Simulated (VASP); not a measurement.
Set up this calculation in VASP 6.6.1, as the native input.

```
Task                   : single point
Functional             : LDA
Potentials or basis    : VASP PAW LDA potentials, release 64 (Ga_d, Si, Re)
Cutoff                 : 520 eV
k mesh                 : 12 × 12 × 6
Occupations            : gaussian, width 0.01 eV
Spin                   : no spin polarisation
Dipole correction      : no
Further INCAR settings : ALGO = Normal; EDIFF = 1e-06; NBANDS = 33
```

The structure of GaReSi lies in POSCAR:

```
GaReSi
1.0
    3.2103103542      0.0000000000      0.0000000000
    0.0000000000      3.2103103542      0.0000000000
    0.0000000000      0.0000000000      8.1154343491
Ga Si Re
2 2 2
Direct
    0.5000000000      0.0000000000      0.9136582377
    0.0000000000      0.5000000000      0.0863417623
    0.0000000000      0.5000000000      0.4155231367
    0.5000000000      0.0000000000      0.5844768633
    0.0000000000      0.5000000000      0.7287746583
    0.5000000000      0.0000000000      0.2712253417
```

One way to write it, as run:

INCAR

```
PREC     = Accurate       # precision mode
ENCUT    = 520            # plane-wave cutoff, eV
EDIFF    = 1E-6           # SCF threshold, eV
ISMEAR   = 0              # smearing method
SIGMA    = 0.01           # smearing width, eV
LREAL    = False          # projectors in reciprocal space
LASPH    = True           # aspherical terms in the spheres
NELM     = 80             # most SCF steps
ALGO     = Normal         # electronic algorithm
ISIF     = 2              # what is computed and relaxed
LWAVE    = False          # write WAVECAR
LCHARG   = False          # write CHGCAR
NBANDS   = 33             # bands
```

KPOINTS

```
regular mesh
0
Gamma
  12 12 6
```

Potentials or basis: VASP PAW LDA potentials, release 64 (Ga_d, Si, Re).

The run is started by

```bash
$ cat potpaw_LDA.64/Ga_d/POTCAR potpaw_LDA.64/Si/POTCAR potpaw_LDA.64/Re/POTCAR > POTCAR
$ mpirun -np 1 vasp_std > vasp.out
```

Results of the run:

- Pressure: -9.4 GPa
- Largest force: 0.134 eV/Å
- Band gap on the k mesh: 0.16 eV (least direct gap 0.83 eV)

Caveat: the cell stands under tension; spin-orbit coupling is left out, which moves the levels of the heavy elements.

It took 2.1 min on 1 thread of AMD EPYC 9R45 96-Core Processor (Zen 5), with other jobs on the host, peak memory 0.34 GiB.
